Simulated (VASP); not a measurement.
# SbMo (zincblende type): relaxation of cell and atoms with PBEsol

SbMo (zincblende type):

```
Mo Sb
1.0
     0.00000    2.61877    2.61877
     2.61877    0.00000    2.61877
     2.61877    2.61877    0.00000
Mo Sb
1 1
Direct
  0.00000 0.00000 0.00000
  0.25000 0.25000 0.25000
```

```
Program                : VASP 6.6.1
Task                   : relaxation of cell and atoms
Functional             : PBEsol
Potentials or basis    : VASP PAW PBE potentials, release 64 (Mo_sv, Sb)
Cutoff                 : 600 eV
k mesh                 : 12 × 12 × 12
Occupations            : fermi-dirac, width 0.08 eV
Spin                   : no spin polarisation
Target pressure        : 93 GPa
Dipole correction      : no
Further INCAR settings : ALGO = Normal; EDIFF = 1e-06; IBRION = 2; EDIFFG = -0.005; NSW = 32; ISIF = 3
```

```json
{"Relaxed volume": "17.94 Å³/atom", "Relaxed cell": "a = 3.702 Å, b = 3.702 Å, c = 3.702 Å, α = 60.00°, β = 60.00°, γ = 60.00°", "Space group after relaxing (to 0.1 Å)": "F-43m (No. 216)", "Energy change on relaxing (the run minimises the enthalpy)": "+10.3 meV/atom", "Ionic steps": "3", "Pressure after relaxing": "93.0 GPa", "Band gap on the k mesh": "zero (an odd number of electrons rules out a gap without spin polarisation)"}
```

The path:
```tsv
step	energy change (eV)	largest force (eV/Å)	pressure (GPa)	volume (Å³)
1	0.0000	0.0000	92.59	35.92
2	0.1392	0.0000	95.33	35.68
3	0.0207	0.0000	93.03	35.88
```

Final structure:
```
Mo Sb
1.0
     0.00000    2.61791    2.61791
     2.61791    0.00000    2.61791
     2.61791    2.61791    0.00000
Mo Sb
1 1
Direct
  0.00000 0.00000 0.00000
  0.25000 0.25000 0.25000
```

Levels at points of the mesh, in eV from the Fermi level:
| k point | band 5 | band 6 | band 7 | band 8 | band 9 | band 10 | band 11 | band 12 | band 13 |
| --- | --- | --- | --- | --- | --- | --- | --- | --- | --- |
| (0.00, 0.00, 0.00) | -12.13 | -3.92 | -3.92 | -3.92 | -0.38 | -0.38 | 5.86 | 7.85 | 7.85 |
| (0.50, 0.00, 0.00) | -10.05 | -5.01 | -3.44 | -3.44 | 0.03 | 0.03 | 0.84 | 5.30 | 5.30 |
| (0.50, 0.50, 0.00) | -9.23 | -6.08 | -1.87 | -1.32 | -1.32 | 0.04 | 1.40 | 1.40 | 1.78 |

It took 68 s on 1 thread of Intel(R) Xeon(R) Platinum 8488C (Sapphire Rapids) (shared host), peak memory 0.21 GiB.

Caveat: the cell is relaxed towards a set pressure, so the run minimises the enthalpy, not the energy; the PAW data sets were made with another functional, which shifts forces and pressure a little; spin-orbit coupling is left out, which moves the levels of the heavy elements; an odd number of electrons without spin polarisation forces a metal; a magnetic or distorted state may lie lower.
